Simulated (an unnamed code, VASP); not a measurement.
# Mg: VASP beside the unnamed code

The input INCAR:

```
PREC     = Accurate       # precision mode
ENCUT    = 600            # plane-wave cutoff, eV
EDIFF    = 1E-6           # SCF threshold, eV
ISMEAR   = 0              # smearing method
SIGMA    = 0.1            # smearing width, eV
LREAL    = F              # projectors in reciprocal space
LASPH    = T              # aspherical terms in the spheres
NELM     = 120            # most SCF steps
ALGO     = Normal         # electronic algorithm
ISIF     = 2              # what is computed and relaxed
LWAVE    = F              # write WAVECAR
LCHARG   = T              # write CHGCAR
GGA      = PE             # functional
LELF     = T              # ELF
LVHAR    = T            
NBANDS   = 9              # bands
GGA_COMPAT= F
```

Contents of KPOINTS:

```
regular mesh
0
Gamma
  6 6 2
```

File POSCAR:

```
Mg
1.0
    3.1314733749      0.0000000000      0.0000000000
   -1.5657366874      2.7119354939      0.0000000000
    0.0000000000      0.0000000000     10.1380617857
Mg
2
Direct
    0.3333333333      0.6666666667      0.8673938125
    0.6666666667      0.3333333333      0.1326061875
```

Input for the unnamed code:

```yaml
crystal:
  lattice:
    - [3.1314733749, 0.0, 0.0]
    - [-1.5657366874, 2.7119354939, 0.0]
    - [0.0, 0.0, 10.1380617857]
  atoms:
    - { symbol: Mg, position: [0.3333333333, 0.6666666667, 0.8673938125] }
    - { symbol: Mg, position: [0.6666666667, 0.3333333333, 0.1326061875] }
basis:
  ecutwfc: 420
kpoints:
  mp_grid: { grid: [6, 6, 2] }
hamiltonian:
  xc: pbe
scf:
  occupations: { method: gaussian, width: 0.1 }
output:
  forces: true
  stress: true
  eigenvalues: true
```

Alike in both runs: task single point; functional PBE; k mesh 6 × 6 × 2; occupations gaussian, width 0.1 eV; no spin polarisation.

|  | VASP | unnamed code |
| --- | --- | --- |
| version | VASP 6.6.1 | unnamed code |
| potentials or method | VASP PAW PBE potentials, release 64 (Mg) | scalar-relativistic, plane waves, PAW |
| plane-wave cutoff (eV) | 600 | 420 |
| valence electrons in the cell | 4 | 20 |

The unnamed code gave:

```
gap on the k mesh at the Fermi level (eV) : none
rms of the force components (eV/Å)        : 0.174
```

Question: Which values does VASP return?

Answer: gap on the k mesh at the Fermi level (eV): none; rms of the force components (eV/Å): 0.171.

Atom by atom the forces differ by 0.003 eV/Å (rms over components). A gap of «none» marks a metal or a gap that the smearing closes. VASP's potentials hold 4 valence electrons a cell and the unnamed code's 20, so a difference there can come from the potentials and not from the codes.

The k mesh is coarse, so the values compare programs but aren't converged.

Run times:

|  | VASP | unnamed code |
| --- | --- | --- |
| wall time | not given | 0.64 s |
| run on | 1 core | 2 threads |
| processor | Intel Xeon 8259CL | Arm Neoverse V1 |
| launch command | `mpirun -np 1 vasp_std > vasp.out` | `dft run input.yaml --threads 2 --pin off --max-ram 5120MiB --backend cpu --events-out ev --progress --plain --runs-dir out` |

Each run was timed once on a host shared with other jobs, which can slow it. A run may also have computed things that aren't shown. The unnamed code was a development build. These times show the scale of the cost.
